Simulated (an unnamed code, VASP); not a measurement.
## TaN: VASP beside the unnamed code

```
CELL_PARAMETERS angstrom
0.00000 -2.18744 -2.18744
0.00000 2.18744 -2.18744
4.37489 0.00000 0.00000
ATOMIC_POSITIONS crystal
Ta 0.54743 0.45257 0.00000
Ta 0.95257 0.04743 0.50000
N 0.44788 0.55212 0.50000
N 0.05212 0.94788 0.00000
```

Change from the starting cell: mode 1 frozen in at +0.000 Å and mode 2 at -0.228 Å (largest displacements).

Alike in both runs: task single point; functional PBEsol; k mesh 14 × 14 × 10; occupations gaussian, width 0.15 eV; no spin polarisation.

```csv
,VASP,unnamed code
version,VASP 6.6.1,unnamed code
potentials or method,"VASP PAW PBE potentials, release 64 (Ta_sv_GW, N)","scalar-relativistic, plane waves, PAW"
plane-wave cutoff (eV),700,520
valence electrons in the cell,36,36
```

|  | VASP | unnamed code | unnamed code less VASP |
| --- | --- | --- | --- |
| gap on the k mesh at the Fermi level (eV) | none | none | - |
| pressure (GPa) | 1.1 | 0.9 | -0.20 |
| traceless stress, the component that is largest in VASP (GPa) | 12.52 | 12.47 | -0.056 |
| rms of the force components (eV/Å) | 0.489 | 0.495 | +0.0053 |

VASP's potentials were made for PBE, not for PBEsol, and the unnamed code warns of the same on its side. Atom by atom the forces differ by 0.005 eV/Å (rms over components). A gap of «none» marks a metal or a gap that the smearing closes.

Neither program's run includes spin-orbit coupling.

Run times:

- unnamed code: 20 s of wall time on 2 threads of an Intel Xeon at 2.5 GHz (Skylake/Cascade Lake), started by `dft run input.yaml --threads 2 --pin off --max-ram 4096MiB --backend cpu --events-out ev --progress --plain --runs-dir out`.

Each time is that of a single run on a shared host, so it is rough. A time includes anything else that the run computed. The unnamed code was a development build. These times show the scale of the cost.
